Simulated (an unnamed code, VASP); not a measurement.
## Ir in VASP and in the unnamed code

INCAR

```
SYSTEM = Ir
PREC     = Accurate       ! precision mode
ENCUT    = 500            ! plane-wave cutoff, eV
EDIFF    = 1E-7           ! SCF threshold, eV
ISMEAR   = -1             ! smearing method
SIGMA    = 0.1            ! smearing width, eV
LREAL    = .FALSE.        ! projectors in reciprocal space
LASPH    = .TRUE.         ! aspherical terms in the spheres
NELM     = 120            ! most SCF steps
ALGO     = Normal         ! electronic algorithm
ISIF     = 3              ! what is computed and relaxed
LWAVE    = .FALSE.        ! write WAVECAR
LCHARG   = .FALSE.        ! write CHGCAR
IBRION   = 2              ! ionic algorithm
NSW      = 60             ! ionic steps
EDIFFG   = -0.005         ! ionic threshold
GGA_COMPAT= .FALSE.      
NELMIN   = 4
```

File KPOINTS:

```
regular mesh
0
G
  17 17 17
  0 0 0
```

The input POSCAR:

```
Ir
1.0
    0.0000000000      1.9058453410      1.9058453410
    1.9058453410      0.0000000000      1.9058453410
    1.9058453410      1.9058453410      0.0000000000
Ir
1
Direct
    0.0000000000      0.0000000000      0.0000000000
```

Input for the unnamed code:

```yaml
crystal:
  lattice:
    - [0.0, 1.905845341, 1.905845341]
    - [1.905845341, 0.0, 1.905845341]
    - [1.905845341, 1.905845341, 0.0]
  atoms:
    - { symbol: Ir, position: [0.0, 0.0, 0.0] }
kpoints:
  mp_grid: { grid: [17, 17, 17] }
scf:
  occupations: { method: fermi_dirac, width: 0.1 }
hamiltonian:
  xc: lda
  pseudopotentials: { kind: paw }
output:
  forces: true
  stress: true
relax:
  f_tol: 0.005
  max_steps: 40
  cell: {}
```

Alike in both runs: task relaxation of cell and atoms; functional LDA; k mesh 17 × 17 × 17; occupations fermi-dirac, width 0.1 eV; no spin polarisation.

|  | VASP | unnamed code |
| --- | --- | --- |
| version | VASP 6.6.1 | unnamed code |
| potentials or method | VASP PAW LDA potentials, release 64 (Ir) | PAW with the unnamed code's default frozen-core files, scalar-relativistic |
| plane-wave cutoff (eV) | 500 | 420 |
| valence electrons in the cell | 9 | 17 |

The unnamed code gave:

```
relaxed volume (Å³/atom)                                                      : 13.85
relaxed length of the cell vector where the two differ most in proportion (Å) : 2.695
```

Q: Which values does VASP return?

A: Relaxed volume (Å³/atom): 13.93; relaxed length of the cell vector where the two differ most in proportion (Å): 2.701.

LDA's correlation is that of Perdew and Zunger in VASP and of Perdew and Wang (1992) in the unnamed code. VASP's potentials hold 9 valence electrons a cell and the unnamed code's 17, so a difference there can come from the potentials and not from the codes.

Neither program's run includes spin-orbit coupling.

Cost of the runs:

|  | VASP | unnamed code |
| --- | --- | --- |
| wall time | not given | 3.4 s |
| run on | 1 core | 1 thread |
| processor | Intel Xeon 8259CL | Arm Neoverse V1 |
| launch command | `mpirun -np 1 vasp_std > vasp.out` | `dft run input.yaml --threads 1 --pin off --max-ram 2048MiB --backend cpu --events-out ev --progress --plain --runs-dir out` |

Each time is that of a single run on a host shared with other jobs, which can slow it. The unnamed code's time covers its whole relaxation, of 2 steps. The unnamed code was a development build. These times show the scale of the cost.
